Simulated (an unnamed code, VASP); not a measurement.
**Ti3H2 in VASP and in the unnamed code**

```xyz
5
Lattice="2.9377 0.0000 0.0000 -1.4688 2.5441 0.0000 0.0000 0.0000 7.2616" Properties=species:S:1:pos:R:3 pbc="T T T"
Ti    0.0000    0.0000    0.0000
Ti    0.0000    1.6961    4.7847
Ti    1.4688    0.8480    2.4769
H     0.0000    1.6961    1.2004
H     1.4688    0.8480    6.0612
```

Alike in both runs: functional PBE; k mesh 12 × 12 × 6; occupations gaussian, width 0.1 eV; no spin polarisation.

The unnamed code relaxed the structure, and its values are those at the end. VASP's run is a single point on that final structure, the one shown.

```csv
,VASP,unnamed code
version,VASP 6.6.1,unnamed code
potentials or method,"VASP PAW PBE potentials, release 64 (Ti_sv, H)","scalar-relativistic, plane waves, PAW"
plane-wave cutoff (eV),520,420
valence electrons in the cell,38,38
```

The unnamed code gave:

```
gap on the k mesh at the Fermi level (eV) : none
pressure (GPa)                            : 0.0
```

Question: What did VASP give for the same quantities?

Answer: gap on the k mesh at the Fermi level (eV): none; pressure (GPa): -0.2.

A gap of «none» marks a metal or a gap that the smearing closes. The functional is the same, so the differences come from potentials, cutoffs and numerics.

Time and hardware:

|  | VASP | unnamed code |
| --- | --- | --- |
| wall time | not given | 35 s |
| run on | 1 core | 1 thread |
| processor | AMD EPYC 9R45 (Zen 5) | Arm Neoverse V2 |
| launch command | `mpirun -np 1 vasp_std > vasp.out` | `dft run input.yaml --threads 1 --pin off --max-ram 2560MiB --backend cpu --events-out ev --progress --plain --runs-dir out` |

Each run was timed once on a host shared with other jobs, which can slow it. The unnamed code's time covers its whole relaxation, of 5 steps. The unnamed code was a development build.
